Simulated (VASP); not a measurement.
## TiAl: single point with PBE

Crystal: TiAl.

```
CELL_PARAMETERS angstrom
2.94818 -0.01775 -0.04897
-1.48946 2.57823 0.05168
-0.07990 0.05123 4.68501
ATOMIC_POSITIONS crystal
Ti 0.00690 0.05389 0.99232
Al 0.32643 0.61277 0.50768
```

This cell differs from its parent crystal: atoms moved at random and the cell strained at random.

```json
{
  "Program": "VASP 6.6.1",
  "Task": "single point",
  "Functional": "PBE",
  "Potentials or basis": "VASP PAW PBE potentials, release 64 (Ti_sv, Al)",
  "Cutoff": "500 eV",
  "k mesh": "14 × 14 × 8",
  "Occupations": "gaussian, width 0.1 eV",
  "Spin": "no spin polarisation",
  "Dipole correction": "no",
  "Further INCAR settings": "ALGO = Normal; EDIFF = 1e-06; NBANDS = 14"
}
```

```json
{
  "Pressure": "-4.4 GPa",
  "Largest force": "0.839 eV/Å",
  "Band gap on the k mesh": "zero (an odd number of electrons rules out a gap without spin polarisation)"
}
```

Forces on the atoms (eV/Å):
```
Ti   0.084 -0.621  0.559
Al  -0.084  0.621 -0.559
```

Stress tensor (GPa, compression positive):
```
-8.56  2.19  0.95
 2.19 -2.79 -2.35
 0.95 -2.35 -1.84
```

Levels at points of the mesh, in eV from the Fermi level:
```
           k point  band 5  band 6  band 7  band 8  band 9  band 10  band 11  band 12
(0.00, 0.00, 0.00)   -8.57   -2.10   -1.54    1.10    1.26     2.42     2.54     3.87
(0.50, 0.00, 0.00)   -3.55   -2.78   -1.31   -0.83    1.84     3.55     3.79     4.12
(0.00, 0.50, 0.00)   -3.56   -2.93   -1.49   -0.86    1.95     3.53     3.75     4.38
(0.50, 0.50, 0.00)   -3.70   -2.86   -1.19   -0.80    1.87     3.53     3.59     3.88
(0.00, 0.00, 0.50)   -7.66   -5.04   -0.28    1.12    1.28     2.34     2.46     7.06
(0.50, 0.00, 0.50)   -3.47   -2.26   -1.65    0.46    0.92     1.64     2.94     3.56
(0.00, 0.50, 0.50)   -3.62   -2.36   -1.52    0.17    0.88     1.75     2.97     3.54
(0.50, 0.50, 0.50)   -3.50   -2.33   -1.80    0.52    0.92     1.67     2.80     3.53
```

Run time: 9.3 min on 1 thread of Intel Xeon 8259CL, with other jobs on the host, peak memory 0.48 GiB.

Caveat: the cell differs from its parent crystal (atoms moved at random and the cell strained at random); the stress differs along the axes, from -9 to -2 GPa.
